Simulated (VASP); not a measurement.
## MgZr2CdO6: single point with PBE

Crystal: MgZr2CdO6.

```
Cd Mg Zr O
1.0
     2.57422    4.45867    0.00000
    -2.57422    4.45867    0.00000
     0.00000   -2.97245    5.61906
Cd Mg Zr O
1 1 2 6
Direct
  0.00000 0.00000 0.00000
  0.50000 0.50000 0.50000
  0.24350 0.24350 0.73050
  0.75650 0.75650 0.26950
  0.76180 0.76620 0.83670
  0.30870 0.76180 0.83670
  0.76620 0.30870 0.83670
  0.23820 0.23380 0.16330
  0.69130 0.23820 0.16330
  0.23380 0.69130 0.16330
```

| Quantity | Value |
| --- | --- |
| Program | VASP 6.6.1 |
| Task | single point |
| Functional | PBE |
| Potentials or basis | VASP PAW PBE potentials, release 64 (Cd_sv_GW, Mg_sv, Zr_sv, O) |
| Cutoff | 840 eV |
| k mesh | 4 × 4 × 4 |
| Occupations | fermi-dirac, width 0.1 eV |
| Spin | no spin polarisation |
| Dipole correction | no |
| Further INCAR settings | ALGO = Normal; EDIFF = 1e-06; NBANDS = 56 |

| Property | Result |
| --- | --- |
| Pressure | 9.7 GPa |
| Largest force | 5.266 eV/Å |
| Band gap on the k mesh | zero (bands 45 and 46 overlap by 0.80 eV) |

Forces in eV/Å, atoms in the order of the input:
```
Cd   0.000  0.000  0.000
Mg   0.000  0.000  0.000
Zr   0.000  0.000  4.315
Zr   0.000  0.000 -4.315
O   -0.100 -3.048 -4.293
O    2.690  1.437 -4.293
O   -2.589  1.611 -4.293
O    0.100  3.048  4.293
O   -2.690 -1.437  4.293
O    2.589 -1.611  4.293
```

Stress tensor (GPa, compression positive):
```
16.95  0.00  0.00
 0.00 16.95  0.00
 0.00  0.00 -4.84
```

Levels at points of the mesh, in eV from the Fermi level:
```
           k point  band 41  band 42  band 43  band 44  band 45  band 46  band 47  band 48  band 49  band 50
(0.00, 0.00, 0.00)    -1.66    -1.66    -1.35    -0.98    -0.23    -0.23     0.29     0.29     0.83     0.86
(0.50, 0.00, 0.00)    -2.41    -2.02    -1.83    -0.96    -0.46    -0.40     0.57     0.91     1.08     1.35
(0.50, 0.50, 0.00)    -2.65    -1.94    -1.74    -1.52     0.05     0.46     0.50     0.78     1.09     1.59
(0.00, 0.00, 0.50)    -1.69    -1.69    -1.37     0.40     0.40     0.75     0.75     0.80     1.12     1.12
```

Run time: 7.9 min on 1 thread of Intel(R) Xeon(R) Platinum 8488C (Sapphire Rapids), with other jobs on the host, peak memory 0.52 GiB.

Caveat: the k points lie up to 0.36 Å⁻¹ apart, too coarse for converged energies and pressures of a metal; forces of over 1 eV/Å act on the atoms, so gaps and moduli don't describe the material at rest.
